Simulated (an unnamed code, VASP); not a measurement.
CO2 in VASP and in the unnamed code

The input POSCAR:

```
CO2
1.0
   -1.9149073809      1.9149073809      2.9067567227
    1.9149073809     -1.9149073809      2.9067567227
    1.9149073809      1.9149073809     -2.9067567227
C O
2 4
Direct
    0.0000000000      0.0000000000      0.0000000000
    0.7500000000      0.2500000000      0.5000000000
    0.3750000000      0.2923507873      0.4173507873
    0.7076492127      0.1250000000      0.0826492127
    0.8750000000      0.9576492127      0.5826492127
    0.0423507873      0.6250000000      0.9173507873
```

The input INCAR.step1:

```
PREC     = Accurate       # precision mode
ENCUT    = 520            # plane-wave cutoff, eV
ISMEAR   = 0              # smearing method
SIGMA    = 0.01           # smearing width, eV
LREAL    = F              # projectors in reciprocal space
LASPH    = T              # aspherical terms in the spheres
NELM     = 100            # most SCF steps
NBANDS   = 25             # bands
GGA      = PE             # functional
ALGO     = Normal         # electronic algorithm
EDIFF    = 1E-4           # SCF threshold, eV
LWAVE    = T              # write WAVECAR
LCHARG   = F              # write CHGCAR
```

The input INCAR.step2:

```
PREC     = Accurate       # precision mode
ENCUT    = 520            # plane-wave cutoff, eV
EDIFF    = 1E-6           # SCF threshold, eV
ISMEAR   = 0              # smearing method
SIGMA    = 0.01           # smearing width, eV
LREAL    = F              # projectors in reciprocal space
LASPH    = T              # aspherical terms in the spheres
NELM     = 100            # most SCF steps
ALGO     = Normal         # electronic algorithm
ISIF     = 2              # what is computed and relaxed
LWAVE    = F              # write WAVECAR
LCHARG   = F              # write CHGCAR
METAGGA  = R2SCAN         # meta-GGA
LMIXTAU  = T            
NBANDS   = 25             # bands
ISTART   = 1
```

File KPOINTS:

```
regular mesh
0
Gamma
  8 8 8
```

Input for the unnamed code:

```yaml
crystal:
  lattice:
    - [-1.9149073809, 1.9149073809, 2.9067567227]
    - [1.9149073809, -1.9149073809, 2.9067567227]
    - [1.9149073809, 1.9149073809, -2.9067567227]
  atoms:
    - { symbol: C, position: [0.0, 0.0, 0.0] }
    - { symbol: C, position: [0.75, 0.25, 0.5] }
    - { symbol: O, position: [0.375, 0.2923507873, 0.4173507873] }
    - { symbol: O, position: [0.7076492127, 0.125, 0.0826492127] }
    - { symbol: O, position: [0.875, 0.9576492127, 0.5826492127] }
    - { symbol: O, position: [0.0423507873, 0.625, 0.9173507873] }
kpoints:
  mp_grid: { grid: [8, 8, 8] }
hamiltonian:
  xc: r2scan
scf:
  occupations: { method: fixed }
  n_extra_bands: 5
output:
  forces: true
  stress: true
  eigenvalues: true
```

Alike in both runs: task single point; functional r2SCAN; k mesh 8 × 8 × 8; no spin polarisation.

|  | VASP | unnamed code |
| --- | --- | --- |
| version | VASP 6.6.1 | unnamed code |
| potentials or method | VASP PAW PBE potentials, release 64 (C, O) | plane waves, PAW |
| plane-wave cutoff (eV) | 520 | 500 |
| occupations | gaussian, width 0.01 eV | fixed |
| valence electrons in the cell | 32 | 32 |

The unnamed code gave:

- gap on the k mesh at the Fermi level (eV): 8.82
- pressure (GPa): 20.2
- traceless stress, the component that is largest in VASP (GPa): -1.09
- rms of the force components (eV/Å): 0.473

Which values does VASP return?

gap on the k mesh at the Fermi level (eV): 8.70; pressure (GPa): 22.8; traceless stress, the component that is largest in VASP (GPa): -1.36; rms of the force components (eV/Å): 0.537.

VASP's potentials were made for PBE, not for r2SCAN. Atom by atom the forces differ by 0.064 eV/Å (rms over components).

Run times:

|  | VASP | unnamed code |
| --- | --- | --- |
| wall time | not given | 2.2 s |
| run on | 1 core | 2 threads |
| processor | Intel Xeon 6975P-C (Granite Rapids) | Intel Xeon 6975P-C (Granite Rapids) |
| launch command | `mpirun -np 1 vasp_std > vasp.out` | `dft run input.yaml --threads 2 --pin off --max-ram 3686MiB --backend cpu --events-out ev --progress --plain --runs-dir out` |

Each run was timed once on a host shared with other jobs, which can slow it. A time includes anything else that the run computed. The unnamed code was a development build.
